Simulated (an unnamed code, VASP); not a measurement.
Ta4C3 in VASP and in the unnamed code

The input INCAR:

```
  PREC = Accurate
  ENCUT = 700
  EDIFF = 1E-6
  ISMEAR = 0
  SIGMA = 0.15
  LREAL = False
  LASPH = True
  NELM = 120
  ALGO = Normal
  ISIF = 2
  LWAVE = False
  LCHARG = False
  GGA = PS
  NBANDS = 41
  GGA_COMPAT = False
```

File KPOINTS:

```
regular mesh
0
Gamma
  14 14 4
```

File POSCAR:

```
Ta4C3
1.0
   -3.1032734570      0.0000000000      0.0000000000
   -1.5516367285     -2.6875136487      0.0000000000
   -2.3272999291     -1.3436672405     10.1645109918
Ta C
4 3
Direct
    0.2155730029      0.2155730029      0.1893666186
   -0.1610359795     -0.1610359795      0.9426348013
   -0.3721122075     -0.3721122075      0.6981042887
    0.4173772581      0.4173772581      0.4524423133
    0.0217539764      0.0217539764      0.5770305159
    0.9482679638      0.9482679638      0.0573012258
   -0.1845077042     -0.1845077042      0.3228702664
```

Input for the unnamed code:

```yaml
crystal:
  lattice:
    - [-3.103273457, 0.0, 0.0]
    - [-1.5516367285, -2.6875136487, 0.0]
    - [-2.3272999291, -1.3436672405, 10.1645109918]
  atoms:
    - { symbol: Ta, position: [0.2155730029, 0.2155730029, 0.1893666186] }
    - { symbol: Ta, position: [-0.1610359795, -0.1610359795, 0.9426348013] }
    - { symbol: Ta, position: [-0.3721122075, -0.3721122075, 0.6981042887] }
    - { symbol: Ta, position: [0.4173772581, 0.4173772581, 0.4524423133] }
    - { symbol: C, position: [0.0217539764, 0.0217539764, 0.5770305159] }
    - { symbol: C, position: [0.9482679638, 0.9482679638, 0.0573012258] }
    - { symbol: C, position: [-0.1845077042, -0.1845077042, 0.3228702664] }
basis:
  ecutwfc: 420
kpoints:
  mp_grid: { grid: [14, 14, 4] }
hamiltonian:
  xc: pbesol
scf:
  occupations: { method: gaussian, width: 0.15 }
output:
  forces: true
  stress: true
  eigenvalues: true
```

Alike in both runs: task single point; functional PBEsol; k mesh 14 × 14 × 4; occupations gaussian, width 0.15 eV; no spin polarisation.

|  | VASP | unnamed code |
| --- | --- | --- |
| version | VASP 6.6.1 | unnamed code |
| potentials or method | VASP PAW PBE potentials, release 64 (Ta_sv_GW, C) | scalar-relativistic, plane waves, PAW |
| plane-wave cutoff (eV) | 700 | 420 |
| valence electrons in the cell | 64 | 64 |

|  | VASP | unnamed code | unnamed code less VASP |
| --- | --- | --- | --- |
| gap on the k mesh at the Fermi level (eV) | none | none | - |
| rms of the force components (eV/Å) | 10.350 | 10.169 | -0.1807 |

VASP's potentials were made for PBE, not for PBEsol. Atom by atom the forces differ by 0.182 eV/Å (rms over components). A gap of «none» marks a metal or a gap that the smearing closes. With one functional, cell and mesh, what is left measures potentials, basis and numerics.

Spin-orbit coupling is off throughout.

Time and hardware:

|  | VASP | unnamed code |
| --- | --- | --- |
| wall time | not given | 15 s |
| run on | 1 core | 2 threads |
| processor | AMD EPYC 7R13 (Zen 3) | Intel Xeon Platinum 8581C (Emerald Rapids) |
| launch command | `mpirun -np 1 vasp_std > vasp.out` | `dft run input.yaml --threads 2 --pin off --max-ram 5120MiB --backend cpu --events-out ev --progress --plain --runs-dir out` |

Each run was timed once on a shared host, so it is rough. A run may also have computed things that aren't shown. The unnamed code was a development build.
